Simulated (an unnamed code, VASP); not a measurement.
## Be3Zn2Se5: VASP beside the unnamed code

```xyz
10
Lattice="-3.8440 0.0306 0.0223 -0.0315 0.0370 5.1855 1.8606 9.8350 -2.5381" Properties=species:S:1:pos:R:3 pbc="T T T"
Be   -2.0001    1.9158    2.6742
Be   -0.0225    0.0912    5.1003
Be   -0.0548    8.0597    0.0042
Zn   -1.9978    5.9882    2.5956
Zn    0.0338    3.8712    0.0869
Se   -1.9630    3.8702    1.4760
Se   -1.9848    8.0755    1.2755
Se   -0.0875    1.8549    3.8669
Se   -0.0800    6.0056   -1.1353
Se   -1.8645   -0.0605    1.2274
```

Change from the starting cell: cell x1, atoms moved at random (sigma 0.05 Å) and cell strained at random (1.5 %), then relaxed without symmetry.

Alike in both runs: task relaxation of cell and atoms; functional PBE; k mesh 4 × 4 × 4; occupations gaussian, width 0.1 eV; no spin polarisation.

|  | VASP | unnamed code |
| --- | --- | --- |
| version | VASP 6.6.1 | unnamed code |
| potentials or method | VASP PAW PBE potentials, release 64 (Be, Zn, Se) | scalar-relativistic, plane waves, PAW |
| plane-wave cutoff (eV) | 600 | 420 |
| valence electrons in the cell | 60 | 110 |

```tsv
	VASP	unnamed code	unnamed code less VASP
gap on the k mesh at the Fermi level, each at its own relaxed structure (eV)	2.37	2.38	+0.016
relaxed volume (Å³/atom)	19.73	19.68	-0.046
relaxed length of the cell vector where the two differ most in proportion (Å)	10.150	10.138	-0.0117
```

VASP's potentials hold 60 valence electrons a cell and the unnamed code's 110, so a difference there can come from the potentials and not from the codes.

How long it took:

- unnamed code: 83 s of wall time on 4 threads of an Arm Neoverse V2, started by `dft run input.yaml --threads 4 --pin off --max-ram 8192MiB --backend cpu --events-out ev --progress --plain --runs-dir out`.

Each time is that of a single run on a host shared with other jobs, which can slow it. The unnamed code's time covers its whole relaxation, of 5 steps. The unnamed code was a development build. These times show the scale of the cost.
